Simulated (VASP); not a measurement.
# WS2 in VASP: single point with PBEsol

Aim: the single point of WS2 with PBEsol.

Program: VASP 6.6.1. These are calculated values, not measurements. Logs are shortened: lines on timing, memory, paths and dates and some standing lists are left out, and cuts for length are marked.

## Step 1: The cell of the first run

The cell holds a slab with vacuum, 3 atoms: a = 3.233 Å, b = 3.233 Å, c = 25.940 Å, α = 90.00°, β = 90.00°, γ = 120.00°.

## Step 2: Single point, PBEsol

File INCAR:

```
PREC = Accurate
ENCUT = 400
EDIFF = 1E-6
ISMEAR = 0
SIGMA = 0.04
LREAL = False
LASPH = True
NELM = 120
ALGO = Normal
ISIF = 2
LWAVE = False
LCHARG = True
LDIPOL = True
IDIPOL = 3
DIPOL = 0.5 0.5 0.360
GGA = PS
LELF = True
LVHAR = True
LVACPOTAV = True
NBANDS = 20
GGA_COMPAT = False
NELMDL = -8
```

File KPOINTS:

```
regular mesh
0
Gamma
  12 12 1
```

File POSCAR:

```
WS2
1.0
    3.2328872984      0.0000000000      0.0000000000
   -1.6164436492      2.7997625280      0.0000000000
    0.0000000000      0.0000000000     25.9400000000
S W
2 1
Direct
    0.6666666667      0.3333333333      0.3000855819
    0.6666666667      0.3333333333      0.4188972583
    0.3333333333      0.6666666667      0.3595307034
```

Potentials or basis: VASP PAW PBE potentials, release 64 (S, W_sv).

The run is started by

```bash
$ cat potpaw_PBE.64/S/POTCAR potpaw_PBE.64/W_sv/POTCAR > POTCAR
$ mpirun -np 1 vasp_std > vasp.out
```

OUTCAR:

```text
PREC = Accurate
   ENCUT = 400
   EDIFF = 1E-6
   ISMEAR = 0
   LREAL = False
   LASPH = True
   NELM = 120
   ISIF = 2
   GGA = PS
   NELMDL = -8

 ion  position               nearest neighbor table
   1  0.667  0.333  0.300-   3 2.42   3 2.42   3 2.42
   2  0.667  0.333  0.419-   3 2.42   3 2.42   3 2.42
   3  0.333  0.667  0.360-   2 2.42   2 2.42   2 2.42   1 2.42   1 2.42   1 2.42

  LATTYP: Found a hexagonal cell.
 ALAT       =     3.2328872984
 C/A-ratio  =     8.0237872854

  Lattice vectors:

 A1 = (   3.2328872984,   0.0000000000,   0.0000000000)
 A2 = (  -1.6164436492,   2.7997625280,   0.0000000000)
 A3 = (   0.0000000000,   0.0000000000,  25.9400000000)

Analysis of symmetry for initial positions (statically):
=====================================================================
 Subroutine PRICEL returns:
 Original cell was already a primitive cell.

 Routine SETGRP: Setting up the symmetry group for a
 hexagonal supercell.

 Subroutine GETGRP returns: Found  6 space group operations
 (whereof  6 operations were pure point group operations)
 out of a pool of 24 trial point group operations.

The static configuration has the point symmetry C_3v.

Analysis of symmetry for dynamics (positions and initial velocities):
=====================================================================
 Subroutine PRICEL returns:
 Original cell was already a primitive cell.

 Routine SETGRP: Setting up the symmetry group for a
 hexagonal supercell.

 Subroutine GETGRP returns: Found  6 space group operations
 (whereof  6 operations were pure point group operations)
 out of a pool of 24 trial point group operations.

The dynamic configuration has the point symmetry C_3v.

 Subroutine INISYM returns: Found  6 space group operations
 (whereof  6 operations are pure point group operations),
 and found     1 'primitive' translations

----------------------------------------------------------------------------------------

                                     Primitive cell

  volume of cell :     234.7912

  direct lattice vectors                    reciprocal lattice vectors
     3.232887298  0.000000000  0.000000000     0.309321021  0.178586575  0.000000000
    -1.616443649  2.799762528  0.000000000     0.000000000  0.357173150  0.000000000
     0.000000000  0.000000000 25.940000000     0.000000000  0.000000000  0.038550501

  length of vectors
     3.232887298  3.232887298 25.940000000     0.357173150  0.357173150  0.038550501

  position of ions in fractional coordinates (direct lattice)
     0.666666667  0.333333333  0.300085582
     0.666666667  0.333333333  0.418897258
     0.333333333  0.666666667  0.359530703

  ion indices of the primitive-cell ions
   primitive index   ion index
                 1           1
                 2           2
                 3           3

----------------------------------------------------------------------------------------

 KPOINTS: regular mesh

Automatic generation of k-mesh.
 Grid dimensions read from file:
 generate k-points for:   12   12    1

 Generating k-lattice:

  Cartesian coordinates                     Fractional coordinates (reciprocal lattice)
     0.025776752  0.014882215  0.000000000     0.083333333 -0.000000000  0.000000000
     0.000000000  0.029764429  0.000000000     0.000000000  0.083333333  0.000000000
     0.000000000  0.000000000  0.038550501     0.000000000  0.000000000  1.000000000

  Length of vectors
     0.029764429  0.029764429  0.038550501

  Shift w.r.t. Gamma in fractional coordinates (k-lattice)
     0.000000000  0.000000000  0.000000000

 Subroutine IBZKPT returns following result:
 ===========================================

 Found     19 irreducible k-points:

 Following reciprocal coordinates:
            Coordinates               Weight
  0.000000  0.000000  0.000000      1.000000
  0.083333 -0.000000  0.000000      6.000000
  0.166667  0.000000  0.000000      6.000000
  0.250000 -0.000000  0.000000      6.000000
  0.333333  0.000000  0.000000      6.000000
  0.416667 -0.000000  0.000000      6.000000
[... 11 lines left out ...]
  0.333333  0.250000  0.000000     12.000000
  0.333333  0.333333  0.000000      2.000000
   k-points           NKPTS =     19   k-points in BZ     NKDIM =     19   number of bands    NBANDS=     20
   number of dos      NEDOS =    301   number of ions     NIONS =      3
   total plane-waves  NPLWV = 103680
   dimension x,y,z NGX =    24 NGY =   24 NGZ =  180
   dimension x,y,z NGXF=    48 NGYF=   48 NGZF=  360
   ions per type =               2   1
   NGX,Y,Z   is equivalent  to a cutoff of  12.34, 12.34, 11.54 a.u.
   NGXF,Y,Z  is equivalent  to a cutoff of  24.68, 24.68, 23.07 a.u.
 SYSTEM =  unknown system
   PREC   = accura    normal or accurate (medium, high low for compatibility)
   ISTART =      0    job   : 0-new  1-cont  2-samecut
   ICHARG =      2    charge: 1-file 2-atom 10-const
   ISPIN  =      1    spin polarized calculation?
   LNONCOLLINEAR =      F non collinear calculations
   LSORBIT =      F    spin-orbit coupling
   LASPH  =      T    aspherical Exc in radial PAW
   ENCUT  =  400.0 eV  29.40 Ry    5.42 a.u.   5.27  5.27 42.30*2*pi/ulx,y,z
   NELM   =    120;   NELMIN=  2; NELMDL= -8     # of ELM steps
   EDIFF  = 0.1E-05   stopping-criterion for ELM
   LREAL  =      F    real-space projection
   EDIFFG = 0.1E-04   stopping-criterion for IOM
   NSW    =      0    number of steps for IOM
   IBRION =     -1    ionic relax: 0-MD 1-quasi-New 2-CG
   NFREE  =      0    steps in history (QN), initial steepest desc. (CG)
   ISIF   =      2    stress and relaxation
   ISYM   =      2    0-nonsym 1-usesym 2-fastsym
   POTIM  = 0.5000    time-step for ionic-motion
   TEBEG  =    0.0;   TEEND  =   0.0 temperature during run
   PSTRESS=    0.0 pullay stress
   NELECT =      26.0000    total number of electrons
   NUPDOWN=      -1.0000    fix difference up-down
   EMIN   =  10.00;   EMAX   =-10.00  energy-range for DOS
   EFERMI =   0.00;   METHOD = LEGACY
   ISMEAR =     0;   SIGMA  =   0.04  broadening in eV -4-tet -1-fermi 0-gaus
   EFERMI_NEDOS =   21; number of points for ismear=-14 and -15
   IALGO  =     38    algorithm
   IMIX   =      4    mixing-type and parameters
     AMIX     =   0.40;   BMIX     =  1.00
     AMIX_MAG =   1.60;   BMIX_MAG =  1.00
  volume/ion in A,a.u.               =      78.26       528.15
  Fermi-wavevector in a.u.,A,eV,Ry     =   0.786150  1.485608  8.408832  0.618032
  Thomas-Fermi vector in A             =   1.890630
   LORBIT       =      0    0 simple, 1 ext, 2 COOP (PROOUT), +10 PAW based schemes
   GGA     = PS    functional components
   LHFCALC =     F    Hartree Fock is set to
   AEXX    =    0.0000 exact exchange contribution
   IVDW    =     0    specifies the selected vdW correction
   LEPSILON=     F    determine dielectric tensor
   LRPA    =     F    only Hartree local field effects (RPA)
 non-spin polarized calculation
 Gauss-broadening in eV      SIGMA  =   0.04
  energy-cutoff  :      400.00
  volume of cell :      234.79
 maximum number of plane-waves:      4295
 NGX is ok and might be reduce to    24
   NGX = 11   NGY = 11   NGZ = 85

 dipolmoment           0.000000      0.000000     -0.000004 electrons x Angstroem

 number of electron      26.0000002 magnetization

 dipolmoment           0.000000      0.000000      0.000061 electrons x Angstroem

 Free energy of the ion-electron system (eV)
  ---------------------------------------------------
  ext. energy  EPLUGINS =         0.00000000
  ---------------------------------------------------
  free energy    TOTEN  =       -25.17691853 eV

  energy without entropy =      -25.17691853  energy(sigma->0) =      -25.17691853

 E-fermi :  -2.5244     XC(G=0):  -2.9494

 val. band max:       -2.7753287044   @ k =   0.0000   0.0000   0.0000
 cond. band min:      -1.3974646045   @ k =   0.3333   0.3333   0.0000
 fundamental gap:      1.3778640999
 Fermi energy:        -2.5244450089

 k-point     1 :       0.0000    0.0000    0.0000
  band No.  band energies     occupation
      1     -76.9701      2.00000
      2     -41.1790      2.00000
      3     -41.0780      2.00000
      4     -41.0780      2.00000
      5     -17.5814      2.00000
      6     -15.8724      2.00000
[... 12 lines left out ...]
     19       2.5827      0.00000
     20       2.6505      0.00000

 k-point     2 :       0.0833   -0.0000    0.0000
  band No.  band energies     occupation
      1     -76.9692      2.00000
      2     -41.1755      2.00000
      3     -41.0976      2.00000
      4     -41.0825      2.00000
      5     -17.4725      2.00000
      6     -15.8355      2.00000
[... 12 lines left out ...]
     19       2.7154      0.00000
     20       2.8677      0.00000

 k-point     3 :       0.1667    0.0000    0.0000
  band No.  band energies     occupation
      1     -76.9668      2.00000
      2     -41.1660      2.00000
      3     -41.1506      2.00000
      4     -41.0950      2.00000
      5     -17.1629      2.00000
      6     -15.7308      2.00000
[... 12 lines left out ...]
     19       3.1004      0.00000
     20       3.4592      0.00000

 k-point     4 :       0.2500   -0.0000    0.0000
  band No.  band energies     occupation
      1     -76.9634      2.00000
      2     -41.2223      2.00000
      3     -41.1530      2.00000
      4     -41.1119      2.00000
      5     -16.7049      2.00000
      6     -15.5778      2.00000
[... 314 lines left out ...]
 k-point    18 :       0.3333    0.2500    0.0000
  band No.  band energies     occupation
      1     -76.9555      2.00000
      2     -41.3143      2.00000
      3     -41.2280      2.00000
      4     -41.1220      2.00000
      5     -15.3846      2.00000
      6     -15.1175      2.00000
[... 12 lines left out ...]
     19       4.7198      0.00000
     20       6.1580      0.00000

 k-point    19 :       0.3333    0.3333    0.0000
  band No.  band energies     occupation
      1     -76.9550      2.00000
      2     -41.2926      2.00000
      3     -41.2617      2.00000
      4     -41.1203      2.00000
      5     -15.3001      2.00000
      6     -15.0814      2.00000
[... 12 lines left out ...]
     19       3.9769      0.00000
     20       6.3724      0.00000

------------------------ aborting loop because EDIFF is reached ----------------------------------------

  FORCE on cell =-STRESS in cart. coord.  units (eV):
  Direction    XX          YY          ZZ          XY          YZ          ZX
  --------------------------------------------------------------------------------------
  -------------------------------------------------------------------------------------
  Total       -2.6840260     -2.6840260     -0.2588297      0.0000000      0.0000000      0.0000000
  in kB      -18.3153643    -18.3153643     -1.7662123      0.0000000      0.0000000      0.0000000
  external PRESSURE =     -12.7989803 kB  Pullay stress =       0.0000000 kB

 VOLUME and BASIS-vectors are now :
 -----------------------------------------------------------------------------
  energy-cutoff  :      400.00
  volume of cell :      234.79
      direct lattice vectors                 reciprocal lattice vectors
     3.232887298  0.000000000  0.000000000     0.309321021  0.178586575  0.000000000
    -1.616443649  2.799762528  0.000000000     0.000000000  0.357173150  0.000000000
     0.000000000  0.000000000 25.940000000     0.000000000  0.000000000  0.038550501

 POSITION                                       TOTAL-FORCE (eV/Angst)
 -----------------------------------------------------------------------------------
      1.61644      0.93325      7.78422         0.000000      0.000000      0.091558
      1.61644      0.93325     10.86619         0.000000     -0.000000     -0.059754
     -0.00000      1.86651      9.32623        -0.000000      0.000000     -0.031804
 -----------------------------------------------------------------------------------
    total drift:                               -0.000000      0.000000     -0.000307

  FREE ENERGIE OF THE ION-ELECTRON SYSTEM (eV)
  ---------------------------------------------------
  free  energy   TOTEN  =       -25.1769185300 eV

  energy  without entropy=      -25.1769185300  energy(sigma->0) =      -25.17691853

 vacuum level on the upper side and lower side of the slab         2.849         2.848
```

It took 1.7 min on 1 thread of Intel Xeon 8481C, shared host; peak memory 0.32 GiB.

What came out:

```
Free energy            : -25.1769 eV
Largest force          : 0.092 eV/Å
Band gap on the k mesh : 1.38 eV (least direct gap 1.59 eV)
```

Forces on the atoms (eV/Å):
```
S    0.000  0.000  0.092
S    0.000  0.000 -0.060
W    0.000  0.000 -0.032
```

Caveat: the PAW data sets were made with another functional, which shifts forces and pressure a little; spin-orbit coupling is left out, which moves the levels of the heavy elements.
